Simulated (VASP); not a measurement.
# Gd (P6_3/mmc) in VASP: a series of runs

Gd is run at these levels: PBE+U; tasks: single point, relaxation of shape and atoms at fixed volume.

Program: VASP 6.6.1. These are calculated values, not measurements. Logs are shortened: lines on timing, memory, paths and dates and some standing lists are left out, and cuts for length are marked.

### Step 1. The cell of the first run

The structure is hexagonal, space group P6_3/mmc (No. 194). The conventional cell has a = 3.653 Å, b = 3.653 Å, c = 5.848 Å, α = 90.00°, β = 90.00°, γ = 120.00°. Within 4.7 Å of Gd (site symmetry -6m2) lie 12 Gd at 3.61 to 3.65 Å.

### Step 2. Single point, PBE+U, collinear spin, antiferromagnetic start

INCAR

```
SYSTEM = Gd
PREC = Accurate ; ENCUT = 600
EDIFF = 1E-6 ; ISMEAR = 0
SIGMA = 0.05 ; LREAL = .False.
LASPH = .True. ; NELM = 200
ALGO = Normal ; ISIF = 2
LWAVE = .False. ; LCHARG = .True.
ISPIN = 2 ; MAGMOM = 7 -7
LORBIT = 11 ; LMAXMIX = 6
LDAU = .True. ; LDAUTYPE = 2
LDAUL = 3 ; LDAUU = 6
LDAUJ = 0 ; LDAUPRINT = 1
GGA = PE ; LELF = .True.
LVHAR = .True. ; NBANDS = 29
GGA_COMPAT = .False.
```

KPOINTS

```
Automatic mesh
0
Gamma
  4 4 3
  0 0 0
```

POSCAR

```
Gd
1.0
    3.6533757616      0.0000000000      0.0000000000
   -1.8266878808      3.1639162191      0.0000000000
    0.0000000000      0.0000000000      5.8476014095
Gd
2
Direct
    0.3333333333      0.6666666667      0.2500000000
    0.6666666667      0.3333333333      0.7500000000
```

Potentials or basis: VASP PAW PBE potentials, release 64 (Gd).

Command:

```console
cat potpaw_PBE.64/Gd/POTCAR > POTCAR
mpirun -np 1 vasp_std > vasp.out
```

OUTCAR:

```text
SYSTEM = Gd
   PREC = Accurate
   ENCUT = 600
   EDIFF = 1E-6
   ISMEAR = 0
   LREAL = .False.
   LASPH = .True.
   NELM = 200
   ISIF = 2
   ISPIN = 2
   LORBIT = 11
   GGA = PE

 ion  position               nearest neighbor table
   1  0.333  0.667  0.250-
   2  0.667  0.333  0.750-

  LATTYP: Found a hexagonal cell.
 ALAT       =     3.6533757616
 C/A-ratio  =     1.6006022351

  Lattice vectors:

 A1 = (   3.6533757616,   0.0000000000,   0.0000000000)
 A2 = (  -1.8266878808,   3.1639162191,   0.0000000000)
 A3 = (   0.0000000000,   0.0000000000,   5.8476014095)

Analysis of symmetry for initial positions (statically):
=====================================================================
 Subroutine PRICEL returns:
 Original cell was already a primitive cell.

 Routine SETGRP: Setting up the symmetry group for a
 hexagonal supercell.

 Subroutine GETGRP returns: Found 24 space group operations
 (whereof 12 operations were pure point group operations)
 out of a pool of 24 trial point group operations.

The static configuration has the point symmetry D_3d.
 The point group associated with its full space group is D_6h.

Analysis of symmetry for dynamics (positions and initial velocities):
=====================================================================
 Subroutine PRICEL returns:
 Original cell was already a primitive cell.

 Routine SETGRP: Setting up the symmetry group for a
 hexagonal supercell.

 Subroutine GETGRP returns: Found 24 space group operations
 (whereof 12 operations were pure point group operations)
 out of a pool of 24 trial point group operations.

The dynamic configuration has the point symmetry D_3d.
 The point group associated with its full space group is D_6h.

Analysis of structural, dynamic, and magnetic symmetry:
=====================================================================
 Subroutine PRICEL returns:
 Original cell was already a primitive cell.

 Routine SETGRP: Setting up the symmetry group for a
 hexagonal supercell.

 Subroutine GETGRP returns: Found 24 space group operations
 (whereof 12 operations were pure point group operations)
 out of a pool of 24 trial point group operations.

The overall configuration has the point symmetry D_3d.
 The point group associated with its full space group is D_6h.

 Subroutine INISYM returns: Found 24 space group operations
 (whereof 12 operations are pure point group operations),
 and found     1 'primitive' translations

----------------------------------------------------------------------------------------

                                     Primitive cell

[... 149 lines left out ...]
  o =  0.0009  v =  0.0000  0.0000  0.0000  0.0000  0.0000  0.0000  0.0000 -0.0000 -0.1426  0.0000  0.0000 -0.0000  0.9898  0.0000      0.0000  0.0000  0.0000  0.0000  0.0000  0.0000  0.0000  0.0000  0.0000  0.0000  0.0000  0.0000  0.0000  0.0000
  o =  0.0035  v =  0.0000  0.0000  0.0000  0.0000  0.0000  0.0000  0.0000 -0.0000 -0.0000  0.0000 -1.0000 -0.0000  0.0000 -0.0000      0.0000  0.0000  0.0000  0.0000  0.0000  0.0000  0.0000  0.0000  0.0000  0.0000  0.0000  0.0000  0.0000  0.0000
  o =  0.9896  v = -0.0000  0.0000 -0.0000  0.0000 -0.0000  0.0000 -1.0000  0.0000  0.0000  0.0000  0.0000  0.0000  0.0000  0.0000      0.0000  0.0000  0.0000  0.0000  0.0000  0.0000  0.0000  0.0000  0.0000  0.0000  0.0000  0.0000  0.0000  0.0000
  o =  0.9898  v =  0.0000 -0.0000  1.0000 -0.0000  0.0000  0.0000 -0.0000  0.0000  0.0000  0.0000  0.0000  0.0000  0.0000  0.0000      0.0000  0.0000  0.0000  0.0000  0.0000  0.0000  0.0000  0.0000  0.0000  0.0000  0.0000  0.0000  0.0000  0.0000
  o =  0.9898  v = -0.0000  0.0000 -0.0000  0.0000  1.0000  0.0000 -0.0000  0.0000  0.0000  0.0000  0.0000  0.0000  0.0000  0.0000      0.0000  0.0000  0.0000  0.0000  0.0000  0.0000  0.0000  0.0000  0.0000  0.0000  0.0000  0.0000  0.0000  0.0000
  o =  0.9899  v =  0.0000  0.0000  0.0000  1.0000 -0.0000  0.0000  0.0000  0.0000  0.0000  0.0000  0.0000  0.0000  0.0000  0.0000      0.0000  0.0000  0.0000  0.0000  0.0000  0.0000  0.0000  0.0000  0.0000  0.0000  0.0000  0.0000  0.0000  0.0000
  o =  0.9900  v =  0.0000 -0.0576 -0.0000  0.0000  0.0000 -0.9983 -0.0000  0.0000  0.0000  0.0000  0.0000  0.0000  0.0000  0.0000      0.0000  0.0000  0.0000  0.0000  0.0000  0.0000  0.0000  0.0000  0.0000  0.0000  0.0000  0.0000  0.0000  0.0000
  o =  0.9900  v =  0.0000 -0.9983 -0.0000 -0.0000  0.0000  0.0576 -0.0000  0.0000  0.0000  0.0000  0.0000  0.0000  0.0000  0.0000      0.0000  0.0000  0.0000  0.0000  0.0000  0.0000  0.0000  0.0000  0.0000  0.0000  0.0000  0.0000  0.0000  0.0000
  o =  0.9905  v =  1.0000  0.0000 -0.0000 -0.0000  0.0000  0.0000 -0.0000  0.0000  0.0000  0.0000  0.0000  0.0000  0.0000  0.0000      0.0000  0.0000  0.0000  0.0000  0.0000  0.0000  0.0000  0.0000  0.0000  0.0000  0.0000  0.0000  0.0000  0.0000

atom =   2  type =  1  l = 3

 onsite density matrix

spin component  1

  0.0009  0.0000 -0.0000  0.0000 -0.0000 -0.0000 -0.0000
  0.0000  0.0009 -0.0000  0.0000  0.0000 -0.0000  0.0000
 -0.0000 -0.0000  0.0005 -0.0000  0.0000  0.0000 -0.0000
  0.0000  0.0000 -0.0000  0.0035  0.0000 -0.0000  0.0000
 -0.0000  0.0000  0.0000  0.0000  0.0005 -0.0000 -0.0000
 -0.0000 -0.0000  0.0000 -0.0000 -0.0000  0.0009  0.0000
 -0.0000  0.0000 -0.0000  0.0000 -0.0000  0.0000  0.0003

spin component  2

  0.9905 -0.0000 -0.0000  0.0000  0.0000  0.0000 -0.0000
 -0.0000  0.9900  0.0000  0.0000  0.0000  0.0000 -0.0000
 -0.0000  0.0000  0.9898  0.0000 -0.0000 -0.0000 -0.0000
  0.0000  0.0000  0.0000  0.9899  0.0000 -0.0000  0.0000
  0.0000  0.0000 -0.0000  0.0000  0.9898  0.0000 -0.0000
  0.0000  0.0000 -0.0000 -0.0000  0.0000  0.9900  0.0000
 -0.0000 -0.0000 -0.0000  0.0000 -0.0000  0.0000  0.9896

 occupancies and eigenvectors

  o =  0.0003  v =  0.0000 -0.0000  0.0000  0.0000  0.0000  0.0000  1.0000  0.0000  0.0000  0.0000  0.0000  0.0000  0.0000  0.0000      0.0000  0.0000  0.0000  0.0000  0.0000  0.0000  0.0000  0.0000  0.0000  0.0000  0.0000  0.0000  0.0000  0.0000
  o =  0.0005  v =  0.0000  0.0000  1.0000  0.0000 -0.0038 -0.0000  0.0000  0.0000  0.0000  0.0000  0.0000  0.0000  0.0000  0.0000      0.0000  0.0000  0.0000  0.0000  0.0000  0.0000  0.0000  0.0000  0.0000  0.0000  0.0000  0.0000  0.0000  0.0000
  o =  0.0005  v = -0.0000 -0.0000 -0.0038 -0.0000 -1.0000 -0.0000  0.0000  0.0000  0.0000  0.0000  0.0000  0.0000  0.0000  0.0000      0.0000  0.0000  0.0000  0.0000  0.0000  0.0000  0.0000  0.0000  0.0000  0.0000  0.0000  0.0000  0.0000  0.0000
  o =  0.0009  v =  1.0000 -0.0000 -0.0000 -0.0000 -0.0000  0.0000 -0.0000  0.0000  0.0000  0.0000  0.0000  0.0000  0.0000  0.0000      0.0000  0.0000  0.0000  0.0000  0.0000  0.0000  0.0000  0.0000  0.0000  0.0000  0.0000  0.0000  0.0000  0.0000
  o =  0.0009  v = -0.0000  0.0060  0.0000  0.0000 -0.0000  1.0000  0.0000  0.0000  0.0000  0.0000  0.0000  0.0000  0.0000  0.0000      0.0000  0.0000  0.0000  0.0000  0.0000  0.0000  0.0000  0.0000  0.0000  0.0000  0.0000  0.0000  0.0000  0.0000
  o =  0.0009  v = -0.0000 -1.0000  0.0000  0.0000  0.0000  0.0060 -0.0000  0.0000  0.0000  0.0000  0.0000  0.0000  0.0000  0.0000      0.0000  0.0000  0.0000  0.0000  0.0000  0.0000  0.0000  0.0000  0.0000  0.0000  0.0000  0.0000  0.0000  0.0000
  o =  0.0035  v = -0.0000 -0.0000 -0.0000 -1.0000  0.0000  0.0000  0.0000  0.0000  0.0000  0.0000  0.0000  0.0000  0.0000  0.0000      0.0000  0.0000  0.0000  0.0000  0.0000  0.0000  0.0000  0.0000  0.0000  0.0000  0.0000  0.0000  0.0000  0.0000
  o =  0.9896  v =  0.0000  0.0000  0.0000  0.0000  0.0000  0.0000  0.0000  0.0000  0.0000  0.0000  0.0000  0.0000 -0.0000  1.0000      0.0000  0.0000  0.0000  0.0000  0.0000  0.0000  0.0000  0.0000  0.0000  0.0000  0.0000  0.0000  0.0000  0.0000
  o =  0.9898  v =  0.0000  0.0000  0.0000  0.0000  0.0000  0.0000  0.0000 -0.0000 -0.0000 -1.0000 -0.0000 -0.0000 -0.0000  0.0000      0.0000  0.0000  0.0000  0.0000  0.0000  0.0000  0.0000  0.0000  0.0000  0.0000  0.0000  0.0000  0.0000  0.0000
  o =  0.9898  v =  0.0000  0.0000  0.0000  0.0000  0.0000  0.0000  0.0000  0.0000  0.0000  0.0000  0.0000 -1.0000  0.0000  0.0000      0.0000  0.0000  0.0000  0.0000  0.0000  0.0000  0.0000  0.0000  0.0000  0.0000  0.0000  0.0000  0.0000  0.0000
  o =  0.9899  v =  0.0000  0.0000  0.0000  0.0000  0.0000  0.0000  0.0000 -0.0000  0.0000 -0.0000  1.0000  0.0000  0.0000 -0.0000      0.0000  0.0000  0.0000  0.0000  0.0000  0.0000  0.0000  0.0000  0.0000  0.0000  0.0000  0.0000  0.0000  0.0000
  o =  0.9900  v =  0.0000  0.0000  0.0000  0.0000  0.0000  0.0000  0.0000  0.0000  0.9999 -0.0000 -0.0000  0.0000  0.0131 -0.0000      0.0000  0.0000  0.0000  0.0000  0.0000  0.0000  0.0000  0.0000  0.0000  0.0000  0.0000  0.0000  0.0000  0.0000
  o =  0.9900  v =  0.0000  0.0000  0.0000  0.0000  0.0000  0.0000  0.0000  0.0000  0.0131 -0.0000  0.0000 -0.0000 -0.9999 -0.0000      0.0000  0.0000  0.0000  0.0000  0.0000  0.0000  0.0000  0.0000  0.0000  0.0000  0.0000  0.0000  0.0000  0.0000
  o =  0.9905  v =  0.0000  0.0000  0.0000  0.0000  0.0000  0.0000  0.0000  1.0000 -0.0000 -0.0000  0.0000  0.0000  0.0000 -0.0000      0.0000  0.0000  0.0000  0.0000  0.0000  0.0000  0.0000  0.0000  0.0000  0.0000  0.0000  0.0000  0.0000  0.0000

 number of electron      35.9999994 magnetization       0.0000000

 Free energy of the ion-electron system (eV)
  ---------------------------------------------------
  ext. energy  EPLUGINS =         0.00000000
  ---------------------------------------------------
  free energy    TOTEN  =       -22.74806596 eV

  energy without entropy =      -22.74412673  energy(sigma->0) =      -22.74609635

 E-fermi :   2.8628     XC(G=0):  -9.8859

 val. band max:        2.8611141644   @ k =   0.2500   0.0000   0.0000
 cond. band min:       3.0519424550   @ k =   0.5000   0.0000   0.3333
 fundamental gap:      0.1908282905
 Fermi energy:         2.8628349440

 spin component 1

 k-point     1 :       0.0000    0.0000    0.0000
  band No.  band energies     occupation
      1     -42.5608      1.00000
      2     -39.2808      1.00000
      3     -19.9650      1.00000
      4     -19.6644      1.00000
      5     -19.6644      1.00000
      6     -17.5603      1.00000
[... 245 lines left out ...]
     28       6.3009      0.00000
     29       6.3219      0.00000
 Fermi energy:         2.8628349440

 spin component 2

 k-point     1 :       0.0000    0.0000    0.0000
  band No.  band energies     occupation
      1     -42.5608      1.00000
      2     -39.2808      1.00000
      3     -19.9650      1.00000
      4     -19.6644      1.00000
      5     -19.6644      1.00000
      6     -17.5603      1.00000
[... 245 lines left out ...]
     28       6.3009      0.00000
     29       6.3219      0.00000

------------------------ aborting loop because EDIFF is reached ----------------------------------------

  FORCE on cell =-STRESS in cart. coord.  units (eV):
  Direction    XX          YY          ZZ          XY          YZ          ZX
  --------------------------------------------------------------------------------------
  -------------------------------------------------------------------------------------
  Total       -0.0704211     -0.0704211     -0.0166727      0.0000000     -0.0000000      0.0000000
  in kB       -1.6692294     -1.6692294     -0.3952019      0.0000000     -0.0000000      0.0000000
  external PRESSURE =      -1.2445536 kB  Pullay stress =       0.0000000 kB

 VOLUME and BASIS-vectors are now :
 -----------------------------------------------------------------------------
  energy-cutoff  :      600.00
  volume of cell :       67.59
      direct lattice vectors                 reciprocal lattice vectors
     3.653375762  0.000000000  0.000000000     0.273719449  0.158031997  0.000000000
    -1.826687881  3.163916219  0.000000000     0.000000000  0.316063995  0.000000000
     0.000000000  0.000000000  5.847601410     0.000000000  0.000000000  0.171010288

 POSITION                                       TOTAL-FORCE (eV/Angst)
 -----------------------------------------------------------------------------------
     -0.00000      2.10928      1.46190        -0.000000      0.000000      0.000000
      1.82669      1.05464      4.38570         0.000000     -0.000000      0.000000
 -----------------------------------------------------------------------------------
    total drift:                                0.000000     -0.000000      0.000000

  FREE ENERGIE OF THE ION-ELECTRON SYSTEM (eV)
  ---------------------------------------------------
  free  energy   TOTEN  =       -22.7480659630 eV

  energy  without entropy=      -22.7441267338  energy(sigma->0) =      -22.74609635

 total charge

# of ion       s       p       d       f       tot
--------------------------------------------------
    1        2.074   5.571   0.598   6.932  15.174
    2        2.074   5.571   0.598   6.932  15.174
--------------------------------------------------
tot          4.147  11.141   1.196  13.864  30.348

 magnetization (x)

# of ion       s       p       d       f       tot
--------------------------------------------------
    1        0.009  -0.073   0.222   6.917   7.075
    2       -0.009   0.073  -0.222  -6.917  -7.075
--------------------------------------------------
tot          0.000   0.000   0.000   0.000   0.000
```

Run time: 42 s. Hardware: 1 thread of Intel Xeon 6975P-C (Granite Rapids), shared host; peak memory 0.24 GiB.

What came out:

| Quantity | Value |
| --- | --- |
| Free energy | -22.7481 eV |
| Pressure | -0.1 GPa |
| Band gap on the k mesh | zero (filled and empty bands overlap) |
| Net moment | 0.00 μB per cell |
| Site moments | Gd +7.08, -7.08 μB |
| Valence electrons inside the program's atomic spheres | Gd 15.17 |

Levels at points of the mesh, in eV from the Fermi level:
Spin up:
| k point | band 16 | band 17 | band 18 | band 19 | band 20 | band 21 |
| --- | --- | --- | --- | --- | --- | --- |
| (0.00, 0.00, 0.00) | -4.66 | -1.93 | 1.32 | 1.45 | 1.45 | 1.97 |
| (0.50, 0.00, 0.00) | -1.85 | -1.08 | -0.94 | 0.32 | 1.51 | 1.52 |
Spin down:
| k point | band 16 | band 17 | band 18 | band 19 | band 20 | band 21 |
| --- | --- | --- | --- | --- | --- | --- |
| (0.00, 0.00, 0.00) | -4.66 | -1.93 | 1.32 | 1.45 | 1.45 | 1.97 |
| (0.50, 0.00, 0.00) | -1.85 | -1.08 | -0.94 | 0.32 | 1.51 | 1.52 |

Eigenvalues of the final occupation matrices:
```csv
site,spin,trace,eigenvalues
site 1 f,1,6.93,0.99 0.99 0.99 0.99 0.99 0.99 0.99
site 1 f,2,0.01,0.00 0.00 0.00 0.00 0.00 0.00 0.00
site 2 f,1,0.01,0.00 0.00 0.00 0.00 0.00 0.00 0.00
site 2 f,2,6.93,0.99 0.99 0.99 0.99 0.99 0.99 0.99
```

Caveat: the k points lie up to 0.50 Å⁻¹ apart, too coarse for converged energies and pressures of a metal; an empty level that is flat over the whole mesh marks a ghost state of the potentials, not a band; the antiferromagnetic order is the one typed at the start, and another may lie lower; spin-orbit coupling is left out, which moves the levels of the heavy elements.

### Step 3. Single point, PBE+U, collinear spin, ferromagnetic start (32.44 Å³/atom)

This run uses another cell than the first one, of 32.44 Å³/atom.

INCAR

```
SYSTEM = Gd
PREC = Accurate
ENCUT = 600
EDIFF = 1E-6
ISMEAR = 0
SIGMA = 0.05
LREAL = .FALSE.
LASPH = .TRUE.
NELM = 200
ALGO = Normal
ISIF = 2
LWAVE = .FALSE.
LCHARG = .FALSE.
ISPIN = 2
MAGMOM = 8.24 8.24
LORBIT = 11
LMAXMIX = 6
LDAU = .TRUE.
LDAUTYPE = 2
LDAUL = 3
LDAUU = 6
LDAUJ = 0
LDAUPRINT = 1
GGA = PE
NBANDS = 29
GGA_COMPAT = .FALSE.
```

KPOINTS

```
regular mesh
0
G
  14 14 8
  0 0 0
```

POSCAR

```
Gd
1.0
    3.6017892725      0.0000000000      0.0000000000
   -1.8008946363      3.1192410090      0.0000000000
    0.0000000000      0.0000000000      5.7756528385
Gd
2
Direct
    0.3333333333      0.6666666667      0.2500000000
    0.6666666667      0.3333333333      0.7500000000
```

Potentials or basis: VASP PAW PBE potentials, release 64 (Gd).

Command:

```console
cat potpaw_PBE.64/Gd/POTCAR > POTCAR
mpirun -np 1 vasp_std > vasp.out
```

Wall time 6.5 min (1 thread of Intel Xeon 6975P-C (Granite Rapids), shared host); peak memory 0.54 GiB.

It converged, with:

- Free energy: -22.8306 eV
- Pressure: 1.8 GPa
- Net moment: 15.58 μB per cell
- Site moments: Gd +7.12 μB
- Valence electrons inside the program's atomic spheres: Gd 15.19

Levels at points of the mesh, in eV from the Fermi level:
Spin up:
| k point | band 23 | band 24 | band 25 | band 26 | band 27 | band 28 | band 29 |
| --- | --- | --- | --- | --- | --- | --- | --- |
| (0.00, 0.00, 0.00) | -5.24 | -2.69 | 0.91 | 1.20 | 1.20 | 1.29 | 1.82 |
| (0.50, 0.00, 0.00) | -2.32 | -1.94 | -1.48 | -0.19 | 0.92 | 0.97 | 1.63 |
| (0.00, 0.00, 0.50) | -3.75 | -3.75 | 0.29 | 0.29 | 1.13 | 1.13 | 1.13 |
| (0.50, 0.00, 0.50) | -2.34 | -2.34 | -0.66 | -0.66 | 1.38 | 1.38 | 2.46 |
Spin down:
| k point | band 8 | band 9 | band 10 | band 11 | band 12 | band 13 |
| --- | --- | --- | --- | --- | --- | --- |
| (0.00, 0.00, 0.00) | -20.05 | -4.28 | -1.54 | 1.78 | 2.23 | 2.23 |
| (0.50, 0.00, 0.00) | -20.15 | -1.13 | -1.02 | -0.68 | 0.94 | 1.94 |
| (0.00, 0.00, 0.50) | -20.11 | -2.72 | -2.72 | 1.33 | 1.33 | 2.23 |
| (0.50, 0.00, 0.50) | -20.26 | -1.46 | -1.46 | 0.50 | 0.50 | 2.17 |

Eigenvalues of the final occupation matrices:
```
    site  spin  trace                         eigenvalues
site 1 f     1   6.93  0.99 0.99 0.99 0.99 0.99 0.99 0.99
site 1 f     2   0.00  0.00 0.00 0.00 0.00 0.00 0.00 0.00
site 2 f     1   6.93  0.99 0.99 0.99 0.99 0.99 0.99 0.99
site 2 f     2   0.00  0.00 0.00 0.00 0.00 0.00 0.00 0.00
```

Caveat: spin-orbit coupling is left out, which moves the levels of the heavy elements.

(Part 1 of 2 ends here.)

The gap in the log of VASP goes by the Fermi energy; the results here count the filled bands.